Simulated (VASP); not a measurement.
# LaB17N17 (a cell with a defect) in VASP: single point with LDA

Aim: the single point of LaB17N17 (a cell with a defect) with LDA.

All numbers are computed with VASP 6.6.1; they aren't measurements. Logs are shortened: lines on timing, memory, paths and dates and some standing lists are left out, and cuts for length are marked.

**1. The cell of the first run**

The cell holds a defect, 35 atoms: a = 7.465 Å, b = 7.465 Å, c = 6.495 Å, α = 90.00°, β = 90.00°, γ = 120.00°.

**2. Single point, LDA**

Input file INCAR:

```
PREC = Accurate ; ENCUT = 520
EDIFF = 1E-6 ; ISMEAR = -1
SIGMA = 0.01 ; LREAL = Auto
LASPH = T ; NELM = 200
ALGO = Normal ; ISIF = 2
LWAVE = F ; LCHARG = T
GGA = CA ; LELF = T
LVHAR = T ; NELECT = 144.0
NBANDS = 96 ; GGA_COMPAT = F
LMAXMIX = 6
```

Input file KPOINTS:

```
Automatic mesh
0
Gamma
  1 1 1
  0.25 0.25 0.25
```

Input file POSCAR:

```
LaB17N17
1.0
    7.4650312800      0.0000000000      0.0000000000
   -3.7325156400      6.4649067300      0.0000000000
    0.0000000000      0.0000000000      6.4954828800
B N La
17 17 1
Direct
    0.1160323200      0.2305651600      0.2391657300
    0.2422844500      0.1299168300      0.7299609100
    0.1214543900      0.5663098200      0.2580158200
    0.2453273800      0.4644190900      0.7199117200
    0.1215160000      0.9004765100      0.2579322800
    0.2356372500      0.7944399800      0.6586087400
    0.4464883900      0.2267822500      0.2426591500
    0.5623702800      0.1224188400      0.6925627200
    0.4467527900      0.5645164000      0.2430394300
    0.4474287800      0.8961308800      0.2126226000
    0.5640324000      0.7944421500      0.6801470800
    0.7766280700      0.2218283500      0.2593267500
    0.9078280700      0.1313656300      0.7217678400
    0.7748891400      0.5595989300      0.3136546500
    0.9350601400      0.4207324300      0.5737191900
    0.7767274300      0.8998082600      0.2593345200
    0.9353312500      0.8655100600      0.5705076300
    0.1279417900      0.2404542300      0.7432833800
    0.2254911700      0.1189455700      0.2371674600
    0.1258649800      0.5699128200      0.6610809700
    0.2254746000      0.4525279300      0.2369589900
    0.1248467000      0.9088015400      0.6610351600
    0.2214070800      0.7835285900      0.2237247300
    0.5598607700      0.1196396400      0.2275021000
    0.4647514500      0.5811935000      0.7216598600
    0.5630485100      0.4542647100      0.2559615100
    0.4549515500      0.9039106000      0.6694711500
    0.5601390100      0.7856831600      0.2229871700
    0.7921441300      0.2399337500      0.6839387100
    0.8927772400      0.1194030200      0.2414815100
    0.4594909300      0.2295620300      0.7469156200
    0.8928574900      0.4481310500      0.3322676900
    0.7933869800      0.9088809200      0.6725964700
    0.8926086000      0.7900870000      0.3311801400
    0.7124530100      0.5334591700      0.8663463100
```

Potentials or basis: VASP PAW LDA potentials, release 64 (B, N, La).

Launch:

```console
$ cat potpaw_LDA.64/B/POTCAR potpaw_LDA.64/N/POTCAR potpaw_LDA.64/La/POTCAR > POTCAR
$ mpirun -np 1 vasp_std > vasp.out
```

OUTCAR:

```text
PREC = Accurate
   ENCUT = 520
   EDIFF = 1E-6
   ISMEAR = -1
   LREAL = Auto
   LASPH = T
   NELM = 200
   ISIF = 2
   GGA = CA
   NELECT = 144.0

 ion  position               nearest neighbor table
   1  0.116  0.231  0.239-  19 1.43  21 1.44  30 1.44
   2  0.242  0.130  0.730-  31 1.41  18 1.46  22 1.50
   3  0.121  0.566  0.258-  21 1.42  23 1.42  32 1.55
   4  0.245  0.464  0.720-  25 1.42  18 1.46  20 1.50
   5  0.122  0.900  0.258-  19 1.42  23 1.42  34 1.55
   6  0.236  0.794  0.659-  27 1.42  20 1.45  22 1.46
   7  0.446  0.227  0.243-  24 1.43  19 1.43  26 1.47
   8  0.562  0.122  0.693-  31 1.40  27 1.42  29 1.49  35 2.92
   9  0.447  0.565  0.243-  21 1.43  28 1.44  26 1.47
  10  0.447  0.896  0.213-  28 1.44  24 1.45  23 1.46
  11  0.564  0.794  0.680-  25 1.41  27 1.41  33 1.48
  12  0.777  0.222  0.259-  24 1.42  30 1.42  32 1.54
  13  0.908  0.131  0.722-  18 1.43  29 1.47  33 1.47
  14  0.775  0.560  0.314-  26 1.42  32 1.49  34 1.49
  15  0.935  0.421  0.574-  20 1.42  29 1.43  32 1.63  35 2.91
  16  0.777  0.900  0.259-  28 1.42  30 1.43  34 1.53
  17  0.935  0.866  0.571-  22 1.41  33 1.42  34 1.63  35 2.91
  18  0.128  0.240  0.743-  13 1.43   4 1.46   2 1.46
  19  0.225  0.119  0.237-   5 1.42   7 1.43   1 1.43
  20  0.126  0.570  0.661-  15 1.42   6 1.45   4 1.50
  21  0.225  0.453  0.237-   3 1.42   9 1.43   1 1.44
  22  0.125  0.909  0.661-  17 1.41   6 1.46   2 1.50
  23  0.221  0.784  0.224-   5 1.42   3 1.42  10 1.46
  24  0.560  0.120  0.228-  12 1.42   7 1.43  10 1.45
  25  0.465  0.581  0.722-  11 1.41   4 1.42  35 2.26
  26  0.563  0.454  0.256-  14 1.42   9 1.47   7 1.47  35 2.71
  27  0.455  0.904  0.669-  11 1.41   6 1.42   8 1.42
  28  0.560  0.786  0.223-  16 1.42   9 1.44  10 1.44
  29  0.792  0.240  0.684-  15 1.43  13 1.47   8 1.49
  30  0.893  0.119  0.241-  12 1.42  16 1.43   1 1.44
  31  0.459  0.230  0.747-   8 1.40   2 1.41  35 2.24
  32  0.893  0.448  0.332-  14 1.49  12 1.54   3 1.55  15 1.63
  33  0.793  0.909  0.673-  17 1.42  13 1.47  11 1.48
  34  0.893  0.790  0.331-  14 1.49  16 1.53   5 1.55  17 1.63
  35  0.712  0.533  0.866-  31 2.24  25 2.26  26 2.71  15 2.91  17 2.91   8 2.92

  LATTYP: Found a hexagonal cell.
 ALAT       =     7.4650312800
 C/A-ratio  =     0.8701213212

  Lattice vectors:

 A1 = (   7.4650312800,   0.0000000000,   0.0000000000)
 A2 = (  -3.7325156400,   6.4649067300,   0.0000000000)
 A3 = (   0.0000000000,   0.0000000000,   6.4954828800)

Analysis of symmetry for initial positions (statically):
=====================================================================
[... 170 lines left out ...]
   NELM   =    200;   NELMIN=  2; NELMDL= -5     # of ELM steps
   EDIFF  = 0.1E-05   stopping-criterion for ELM
   LREAL  =      T    real-space projection
   EDIFFG = 0.1E-04   stopping-criterion for IOM
   NSW    =      0    number of steps for IOM
[... 5 lines left out ...]
   TEBEG  =    0.0;   TEEND  =   0.0 temperature during run
   PSTRESS=    0.0 pullay stress
   NELECT =     144.0000    total number of electrons
   NUPDOWN=      -1.0000    fix difference up-down
   EMIN   =  10.00;   EMAX   =-10.00  energy-range for DOS
   EFERMI =   0.00;   METHOD = LEGACY
   ISMEAR =    -1;   SIGMA  =   0.01  broadening in eV -4-tet -1-fermi 0-gaus
   EFERMI_NEDOS =   21; number of points for ismear=-14 and -15
   IALGO  =     38    algorithm
   IMIX   =      4    mixing-type and parameters
     AMIX     =   0.40;   BMIX     =  1.00
     AMIX_MAG =   1.60;   BMIX_MAG =  1.00
  volume/ion in A,a.u.               =       8.96        60.44
  Fermi-wavevector in a.u.,A,eV,Ry     =   1.263166  2.387038 21.709310  1.595589
  Thomas-Fermi vector in A             =   2.396537
   LORBIT       =      0    0 simple, 1 ext, 2 COOP (PROOUT), +10 PAW based schemes
   GGA     = CA    functional components
   LHFCALC =     F    Hartree Fock is set to
   AEXX    =    0.0000 exact exchange contribution
   IVDW    =     0    specifies the selected vdW correction
   LEPSILON=     F    determine dielectric tensor
   LRPA    =     F    only Hartree local field effects (RPA)
 non-spin polarized calculation
  energy-cutoff  :      520.00
  volume of cell :      313.48
 maximum number of plane-waves:      8452
   NGX = 27   NGY = 27   NGZ = 25

 number of electron     143.9999995 magnetization

 Free energy of the ion-electron system (eV)
  ---------------------------------------------------
  ext. energy  EPLUGINS =         0.00000000
  ---------------------------------------------------
  free energy    TOTEN  =      -344.04446456 eV

  energy without entropy =     -344.04446456  energy(sigma->0) =     -344.04446456

 E-fermi :   4.1839     XC(G=0): -10.7446

 val. band max:        3.8521897142   @ k =   0.5000   0.2500   0.2500
 cond. band min:       5.4900700402   @ k =   0.5000  -0.2500   0.2500
 fundamental gap:      1.6378803260
 Fermi energy:         4.1839237564

 k-point     1 :       0.2500    0.2500    0.2500
  band No.  band energies     occupation
      1     -26.8137      2.00000
      2     -14.8751      2.00000
      3     -14.1603      2.00000
      4     -13.8759      2.00000
      5     -13.2879      2.00000
      6     -12.9835      2.00000
[... 511 lines left out ...]
     83       7.9763      0.00000
     84       8.1007      0.00000
 [bands above 84 left out]

------------------------ aborting loop because EDIFF is reached ----------------------------------------

  FORCE on cell =-STRESS in cart. coord.  units (eV):
  Direction    XX          YY          ZZ          XY          YZ          ZX
  --------------------------------------------------------------------------------------
  -------------------------------------------------------------------------------------
  Total      -27.5442570    -21.4067714    -28.2075844     -5.9501717     -0.1187466      0.1414610
  in kB     -140.7784912   -109.4098484   -144.1687528    -30.4112830     -0.6069130      0.7230063
  external PRESSURE =    -131.4523641 kB  Pullay stress =       0.0000000 kB

 VOLUME and BASIS-vectors are now :
 -----------------------------------------------------------------------------
  energy-cutoff  :      520.00
  volume of cell :      313.48
      direct lattice vectors                 reciprocal lattice vectors
     7.465031280  0.000000000  0.000000000     0.133957912  0.077340636  0.000000000
    -3.732515640  6.464906730  0.000000000     0.000000000  0.154681273  0.000000000
     0.000000000  0.000000000  6.495482880     0.000000000  0.000000000  0.153953142

 POSITION                                       TOTAL-FORCE (eV/Angst)
 -----------------------------------------------------------------------------------
      0.00560      1.49058      1.55350        -0.171715      0.086283     -0.008925
      1.32374      0.83990      4.74145        -0.057476      0.079900     -0.051232
     -1.20710      3.66114      1.67594        -0.137683      0.012785      0.103296
      0.09793      3.00243      4.67617         0.190376      0.081082      0.071906
     -2.45392      5.82150      1.67539        -0.129842      0.021123      0.085183
     -1.20622      5.13598      4.27798         0.049899     -0.041953      0.015338
[... 27 lines left out ...]
      3.71434      5.10784      2.15117         0.059819      0.021035      0.056275
      3.32734      3.44876      5.62734        -0.240981     -0.032834     -0.047987
 -----------------------------------------------------------------------------------
    total drift:                                0.003077      0.002087      0.002654

  FREE ENERGIE OF THE ION-ELECTRON SYSTEM (eV)
  ---------------------------------------------------
  free  energy   TOTEN  =      -344.0444645585 eV

  energy  without entropy=     -344.0444645585  energy(sigma->0) =     -344.04446456
```

OSZICAR:

```text
N       E                     dE             d eps       ncg     rms          rms(c)
DAV:   1     0.140003715359E+04    0.14000E+04   -0.64261E+04  1264   0.169E+03
DAV:   2    -0.129668632287E+03   -0.15297E+04   -0.13462E+04  1376   0.426E+02
DAV:   3    -0.363068939158E+03   -0.23340E+03   -0.22445E+03  1496   0.158E+02
DAV:   4    -0.376160787209E+03   -0.13092E+02   -0.13012E+02  1744   0.404E+01
DAV:   5    -0.376558795639E+03   -0.39801E+00   -0.39724E+00  1840   0.604E+00    0.326E+01
DAV:   6    -0.347172851006E+03    0.29386E+02   -0.95930E+01  1496   0.300E+01    0.143E+01
DAV:   7    -0.345014017726E+03    0.21588E+01   -0.86989E+00  1688   0.107E+01    0.880E+00
DAV:   8    -0.344112489363E+03    0.90153E+00   -0.25905E+00  1512   0.585E+00    0.204E+00
DAV:   9    -0.344045456833E+03    0.67033E-01   -0.35100E-01  1848   0.248E+00    0.689E-01
DAV:  10    -0.344044799877E+03    0.65696E-03   -0.57507E-02  1432   0.806E-01    0.364E-01
DAV:  11    -0.344044438942E+03    0.36093E-03   -0.65724E-03  1856   0.331E-01    0.154E-01
DAV:  12    -0.344044443529E+03   -0.45861E-05   -0.83596E-04  1648   0.127E-01    0.592E-02
DAV:  13    -0.344044463062E+03   -0.19533E-04   -0.20614E-04  1696   0.625E-02    0.254E-02
DAV:  14    -0.344044464337E+03   -0.12747E-05   -0.36715E-05  1488   0.231E-02    0.918E-03
DAV:  15    -0.344044464558E+03   -0.22187E-06   -0.52933E-06  1368   0.107E-02
   1 F= -.34404446E+03 E0= -.34404446E+03  d E =-.949254E-15
```

stdout:

```text
POSCAR found type information on POSCAR B N La
 POSCAR found :  3 types and      35 ions
 scaLAPACK will be used
 LDA part: xc-table for (Slater(with rela. corr.)+CA(PZ))
 , standard interpolation
 POSCAR, INCAR and KPOINTS ok, starting setup
 FFT: planning ... GRIDC
 FFT: planning ... GRID_SOFT
 FFT: planning ... GRID
 WAVECAR not read
 entering main loop
 the old and the new charge density differ
 old charge density:   147.00000 new  144.00000
    0.326E+01
```

Run time: 7.9 min. Hardware: 1 thread of Intel Xeon 8481C, shared host; peak memory 0.37 GiB.

Results:

```
Free energy   : -344.0445 eV
Largest force : 0.295 eV/Å
```

Forces on the atoms (eV/Å):
```
B   -0.172  0.086 -0.009
B   -0.057  0.080 -0.051
B   -0.138  0.013  0.103
B    0.190  0.081  0.072
B   -0.130  0.021  0.085
B    0.050 -0.042  0.015
B   -0.100  0.114 -0.067
B    0.140 -0.071  0.000
B   -0.175  0.058 -0.061
B   -0.178  0.066  0.001
B    0.244 -0.063 -0.021
B   -0.095  0.117  0.092
B    0.074 -0.116 -0.002
B   -0.081  0.119 -0.006
B    0.017  0.031  0.029
B   -0.089  0.068 -0.077
B    0.063 -0.020 -0.060
N   -0.061  0.004 -0.185
N    0.147 -0.089  0.084
N   -0.014 -0.126 -0.193
N    0.207 -0.045  0.091
N    0.020 -0.079 -0.083
N    0.162  0.037  0.131
N    0.107 -0.099  0.063
N   -0.284 -0.026 -0.073
N    0.179 -0.060 -0.073
N   -0.197  0.118  0.077
N    0.165 -0.082  0.216
N    0.003  0.075 -0.277
N    0.119 -0.116  0.179
N    0.037 -0.048 -0.107
N    0.104 -0.116  0.055
N   -0.076  0.124  0.044
N    0.060  0.021  0.056
La  -0.241 -0.033 -0.048
```

Caveat: the cell carries a net charge on a neutralising background, which shifts energy and pressure; the cell is charged against a uniform background, so pressure and absolute levels hang on convention; spin-orbit coupling is left out, which moves the levels of the heavy elements.
